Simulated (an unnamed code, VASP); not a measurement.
**InSb: VASP beside the unnamed code**

```xyz
2
Lattice="0.0000 3.2780 3.2780 3.2780 0.0000 3.2780 3.2780 3.2780 0.0000" Properties=species:S:1:pos:R:3 pbc="T T T"
In    0.0000    0.0000    0.0000
Sb    4.9169    4.9169    4.9169
```

Alike in both runs: functional r2SCAN; k mesh 12 × 12 × 12; occupations fermi-dirac, width 0.05 eV; no spin polarisation.

The unnamed code relaxed the structure, and its values are those at the end. VASP's run is a single point on that final structure, the one shown.

|  | VASP | unnamed code |
| --- | --- | --- |
| version | VASP 6.6.1 | unnamed code |
| potentials or method | VASP PAW PBE potentials, release 64 (In_d, Sb) | PAW with the unnamed code's default frozen-core files, scalar-relativistic |
| plane-wave cutoff (eV) | 520 | 500 |
| valence electrons in the cell | 18 | 28 |

|  | VASP | unnamed code | unnamed code less VASP |
| --- | --- | --- | --- |
| pressure (GPa) | 0.0 | 0.0 | 0.00 |

VASP's potentials were made for PBE, not for r2SCAN. VASP's potentials hold 18 valence electrons a cell and the unnamed code's 28, so a difference there can come from the potentials and not from the codes.

Neither program's run includes spin-orbit coupling.

Run times:

|  | VASP | unnamed code |
| --- | --- | --- |
| wall time | not given | 111 s |
| run on | 1 core | 1 thread |
| processor | Intel Xeon 8259CL | Arm Neoverse V1 |
| launch command | `mpirun -np 1 vasp_std > vasp.out` | `dft run input.yaml --threads 1 --pin off --max-ram 2560MiB --backend cpu --events-out ev --progress --plain --runs-dir out` |

Each run was timed once on a shared host, so it is rough. The unnamed code's time covers its whole relaxation, of 5 steps. The unnamed code was a development build. These times show the scale of the cost.
